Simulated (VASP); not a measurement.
A run of VASP 6.6.1 is set up as follows.

The input INCAR:

```
SYSTEM = Co
ALGO     = Normal         ! electronic algorithm
EDIFF    = 1E-7           ! SCF threshold, eV
EDIFFG   = -0.05          ! ionic threshold
ENCUT    = 600            ! plane-wave cutoff, eV
GGA_COMPAT= .False.      
IBRION   = 2              ! ionic algorithm
ISIF     = 3              ! what is computed and relaxed
ISMEAR   = 0              ! smearing method
ISPIN    = 2              ! spin polarisation
LASPH    = .True.         ! aspherical terms in the spheres
LCHARG   = .False.        ! write CHGCAR
LMAXMIX  = 4              ! l up to which the mixer works
LORBIT   = 11             ! projections on sites
LREAL    = .False.        ! projectors in reciprocal space
LWAVE    = .False.        ! write WAVECAR
MAGMOM   = 1.68 1.68      ! initial moments
NELM     = 200            ! most SCF steps
NELMIN   = 4            
NSW      = 100            ! ionic steps
PREC     = Accurate       ! precision mode
SIGMA    = 0.1            ! smearing width, eV
```

The input KPOINTS:

```
k-points
0
Gamma
  9 9 6
  0 0 0
```

File POSCAR:

```
Co
1.0
    2.4600000000      0.0000000000      0.0000000000
   -1.2300000000      2.1304225000      0.0000000000
    0.0000000000      0.0000000000      3.9700000000
Co
2
Direct
    0.3333333000      0.6666667000      0.2500000000
    0.6666667000      0.3333333000      0.7500000000
```

Potentials or basis: VASP PAW LDA potentials, release 64 (Co).

The run is started by

```sh
$ cat potpaw_LDA.64/Co/POTCAR > POTCAR
$ mpirun -np 1 vasp_std > vasp.out
```

(1) Predict the relaxed cell.

(2) Predict the relaxed volume.

Results:

(1) a = 2.426 Å, b = 2.426 Å, c = 3.914 Å, α = 90.00°, β = 90.00°, γ = 120.00°.

(2) 9.97 Å³/atom.

Timing: the LDA cell relaxation behind this (2 atoms in its input) took 60 s of wall time on one MPI rank of Intel Xeon (Emerald Rapids). The host was shared with other jobs, which can slow a run.
